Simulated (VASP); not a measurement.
Input of a VASP 6.6.1 run:

Contents of INCAR:

```
SYSTEM = Ga2AsP
ALGO = Normal
EDIFF = 1E-6
ENCUT = 500
GGA = CA
GGA_COMPAT = .False.
ISIF = 2
ISMEAR = 0
LASPH = .True.
LCHARG = .True.
LELF = .True.
LREAL = .False.
LVHAR = .True.
LWAVE = .False.
NBANDS = 46
NELM = 120
PREC = Accurate
SIGMA = 0.1
```

KPOINTS

```
k-points
0
Gamma
  6 6 6
  0 0 0
```

File POSCAR:

```
Ga2AsP
1.0
    0.0000000000      2.7760000000      2.7760000000
    2.7760000000      0.0000000000      2.7760000000
   11.1040000000     11.1040000000      0.0000000000
Ga P As
4 2 2
Direct
    0.0000000000      0.0000000000      0.0000000000
    0.0000000000      0.0000000000      0.2500000000
    0.0000000000      0.0000000000      0.5000000000
    0.0000000000      0.0000000000      0.7500000000
    0.2500000000      0.2500000000      0.0625000000
    0.2500000000      0.2500000000      0.3125000000
    0.2500000000      0.2500000000      0.5625000000
    0.2500000000      0.2500000000      0.8125000000
```

Potentials or basis: VASP PAW LDA potentials, release 64 (Ga_d, P, As).

Launch:

```sh
$ cat potpaw_LDA.64/Ga_d/POTCAR potpaw_LDA.64/P/POTCAR potpaw_LDA.64/As/POTCAR > POTCAR
$ mpirun -np 1 vasp_std > vasp.out
```

Problem. What does it give for the band gap on the k mesh?

Solution. 0.95 eV.

Problem. Estimate the largest force.

Solution. 0.634 eV/Å.

Stress tensor (GPa, compression positive):
```
-2.00 -0.07  0.07
-0.07 -2.00  0.07
 0.07  0.07 -2.00
```

A k mesh can miss the band edges.

Cost: the LDA single point behind this (8 atoms in its input) took 6.5 min (wall time) on one MPI rank of virtual AMD Turin. The host was shared with other jobs, which can slow a run.
